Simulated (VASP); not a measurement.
The system is NiBr3.

```
CELL_PARAMETERS angstrom
5.10000 0.00000 0.00000
0.00000 5.10000 0.00000
0.00000 0.00000 5.10000
ATOMIC_POSITIONS crystal
Ni 0.00000 0.00000 0.00000
Br 0.50000 0.00000 0.00000
Br 0.00000 0.50000 0.00000
Br 0.00000 0.00000 0.50000
```

* Program: VASP 6.6.1
* Task: relaxation of cell and atoms
* Functional: PBE
* Potentials or basis: VASP PAW PBE potentials, release 64 (Ni, Br)
* Cutoff: 600 eV
* k mesh: 10 × 10 × 10
* Occupations: gaussian, width 0.1 eV
* Spin: no spin polarisation

At the start: pressure -3.1 GPa; volume 33.16 Å³/atom.

Question: How do energy, volume and symmetry change on relaxing?

Answer: Over 6 steps the energy falls by 36.7 meV/atom and the volume is 29.80 Å³/atom (-10.1 %); space group Pm-3m (No. 221, to 0.1 Å) before and after.

Step by step:
```csv
step,energy change (eV),largest force (eV/Å),pressure (GPa),volume (Å³)
1,0.0000,0.0000,-3.06,132.65
2,-0.1438,0.0000,-0.50,120.87
3,-0.1466,0.0000,-0.09,119.42
4,-0.1466,0.0000,0.10,119.11
5,-0.1466,0.0000,-0.11,119.43
6,-0.1466,0.0000,0.05,119.20
```

Final structure:
```yaml
crystal:
  lattice:
    - [4.92143, 0.00000, 0.00000]
    - [0.00000, 4.92143, 0.00000]
    - [0.00000, 0.00000, 4.92143]
  atoms:
    - { symbol: Ni, position: [0.00000, 0.00000, 0.00000] }
    - { symbol: Br, position: [0.50000, 0.00000, 0.00000] }
    - { symbol: Br, position: [0.00000, 0.50000, 0.00000] }
    - { symbol: Br, position: [0.00000, 0.00000, 0.50000] }
```

Caveat: an odd number of electrons without spin polarisation forces a metal; a magnetic or distorted state may lie lower; the run has no spin polarisation.

The PBE cell relaxation behind this (4 atoms in its input) needed 7.9 min of wall time on one MPI rank of AMD EPYC 7R13 (Zen 3). The command was `mpirun -np 1 vasp_std > vasp.out`. The host was shared, so the time is rough.
